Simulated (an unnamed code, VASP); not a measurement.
# AlAs in VASP and in the unnamed code

```xyz
2
Lattice="4.0470 0.0000 0.0000 -2.0235 3.5048 0.0000 0.0000 0.0000 28.0000" Properties=species:S:1:pos:R:3 pbc="T T T"
Al    0.0000    2.3365   14.0000
As    2.0235    1.1683   14.0000
```

Alike in both runs: task single point; functional PBE; dispersion D3(BJ); k mesh 9 × 9 × 1; occupations gaussian, width 0.02 eV; no spin polarisation.

|  | VASP | unnamed code |
| --- | --- | --- |
| version | VASP 6.6.1 | unnamed code |
| potentials or method | VASP PAW PBE potentials, release 64 (Al, As), cutoff 400 eV | scalar-relativistic, plane waves, PAW |
| valence electrons in the cell | 8 | 18 |

VASP gave:

```
gap on the k mesh at the Fermi level (eV) : 1.53
least direct gap on the mesh (eV)         : 2.38
```

Q: What did the unnamed code give for the same quantities?

A: gap on the k mesh at the Fermi level (eV): 1.53; least direct gap on the mesh (eV): 2.39.

VASP's potentials hold 8 valence electrons a cell and the unnamed code's 18, so a difference there can come from the potentials and not from the codes.

Cost of the runs:

- unnamed code: 6.8 s of wall time on 1 thread of an Arm Neoverse V2, started by `dft run input.yaml --threads 1 --pin off --max-ram 3072MiB --backend cpu --events-out ev --progress --plain --runs-dir out`.

Each time is that of a single run on a host shared with other jobs, which can slow it. A run may also have computed things that aren't shown. The unnamed code was a development build. These times show the scale of the cost.
